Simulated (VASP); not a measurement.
Write the native input for VASP 6.6.1 that does the following.

* Task: single point
* Functional: PBE
* Potentials or basis: VASP PAW PBE potentials, release 64 (W_sv, F)
* Cutoff: 520 eV
* k mesh: 2 × 2 × 2
* Occupations: methfessel-paxton, width 0.1 eV
* Spin: no spin polarisation
* Dipole correction: no
* Further INCAR settings: LREAL = Auto; ALGO = Normal; EDIFF = 1e-07; NBANDS = 250

The structure of W32F (a cell with a defect) lies in POSCAR:

```
W32F
1.0
    0.0000000000      6.3684112200      6.3684112200
    6.3684112200      0.0000000000      6.3684112200
    6.3684112200      6.3684112200      0.0000000000
W F
32 1
Direct
   -0.0056294088     -0.0010191910      0.0048318112
    0.1193558146      0.1256970504      0.1314043405
    0.2452919215      0.2530050435      0.2491190005
    0.3633908970      0.3864586522      0.3506952008
    0.0016348573     -0.0002303188      0.5023650159
    0.1224993621      0.1270763277      0.6262957899
    0.2209160725      0.2438114231      0.7782871189
    0.3700577853      0.3797944380      0.8796286889
   -0.0043322287      0.5036902907      0.0035390360
    0.1185830276      0.6312644367      0.1241384171
    0.2466690734      0.7536007901      0.2522530330
    0.3725962560      0.8820483336      0.3750532076
   -0.0037550801      0.5031840272      0.5026738431
    0.1195689743      0.6302810790      0.6291454965
    0.2461542806      0.7541837853      0.7530497026
    0.3729040609      0.8766678417      0.8767091830
    0.4965384211      0.0029032310      0.0029508578
    0.6232793970      0.1265719823      0.1254317613
    0.7498689086      0.2504663974      0.2493333692
    0.8731853415      0.3769437596      0.3764324032
    0.4993894871     -0.0000218510      0.4998154704
    0.6485148502      0.1013345834      0.6358051681
    0.7469502331      0.2533084165      0.7525419868
    0.8678011126      0.3772514612      0.8798490913
    0.4968422926      0.5045605794     -0.0024330205
    0.6227749168      0.6273567961      0.1260154587
    0.7508683634      0.7554779205      0.2483358008
    0.8737806508      0.8760730303      0.3759243299
    0.5060410363      0.5289333699      0.4931618282
    0.6241481413      0.6304918537      0.6266105571
    0.7500797188      0.7482142226      0.7539152627
    0.8750722358      0.8747740385      0.8806240224
    0.4347096794      0.3151420998      0.5644943420
```

These files were run (other wordings do the same):

INCAR

```
SYSTEM = W32F
  ALGO = Normal
  EDIFF = 1E-7
  ENCUT = 520
  GGA = PE
  ISIF = 2
  ISMEAR = 1
  LASPH = .TRUE.
  LCHARG = .FALSE.
  LREAL = Auto
  LUSENCCL = .FALSE.
  LWAVE = .FALSE.
  NBANDS = 250
  NELM = 100
  PREC = Accurate
  SIGMA = 0.1
```

KPOINTS

```
k-points
0
G
  2 2 2
  0 0 0
```

Potentials or basis: VASP PAW PBE potentials, release 64 (W_sv, F).

Run with:

```sh
$ cat potpaw_PBE.64/W_sv/POTCAR potpaw_PBE.64/F/POTCAR > POTCAR
$ mpirun -np 1 vasp_std > vasp.out
```

Results of the run:

```yaml
Pressure: 6.7 GPa
Largest_force: 0.096 eV/Å
Band_gap_on_the_k_mesh: zero (an odd number of electrons rules out a gap without spin polarisation)
```

Caveat: the k points lie up to 0.43 Å⁻¹ apart, too coarse for converged energies and pressures of a metal; spin-orbit coupling is left out, which moves the levels of the heavy elements.

Wall time 5.1 min on 1 × NVIDIA H100 80GB with 1 thread of AMD EPYC 7R13 Processor (Zen 3) (shared host), peak memory 1.9 GiB.
